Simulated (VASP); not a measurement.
**HfSeS (HfSeS monolayer): single point with PBEsol**

Slab: HfSeS (HfSeS monolayer), a slab with vacuum.

```
Hf Se S
1.0
     3.70204    0.00000    0.00000
    -1.85102    3.20606    0.00000
     0.00000    0.00000   17.97250
Hf Se S
1 1 1
Direct
  0.00000 0.00000 0.49377
  0.33333 0.66667 0.58270
  0.66667 0.33333 0.41730
```

```
Program                : VASP 6.6.1
Task                   : single point
Functional             : PBEsol
Potentials or basis    : VASP PAW PBE potentials, release 64 (Hf_pv, Se, S)
Cutoff                 : 400 eV
k mesh                 : 8 × 8 × 1
Occupations            : gaussian, width 0.05 eV
Spin                   : no spin polarisation
Dipole correction      : no
Further INCAR settings : ALGO = Normal; EDIFF = 1e-06; NBANDS = 18; NELMDL = -8
```

The largest force is 0.107 eV/Å. The band gap on the k mesh is 0.83 eV, indirect (least direct gap 1.58 eV).

Forces on the atoms (eV/Å):
```
Hf   0.000  0.000 -0.088
Se   0.000  0.000 -0.019
S    0.000  0.000  0.107
```

Levels at points of the mesh, in eV from the valence-band top:
```tsv
k point	band 8	band 9	band 10	band 11	band 12	band 13	band 14	band 15
(0.00, 0.00, 0.00)	-2.89	-1.15	0.00	0.00	1.58	1.58	2.26	4.64
(0.50, 0.00, 0.00)	-2.72	-2.57	-1.55	-1.15	0.83	3.48	3.51	5.54
```

Wall time 25 s on 1 thread of Intel(R) Xeon(R) 6975P-C (Granite Rapids), with other jobs on the host, peak memory 0.25 GiB.

Caveat: the PAW data sets were made with another functional, which shifts forces and pressure a little; spin-orbit coupling is left out, which moves the levels of the heavy elements.
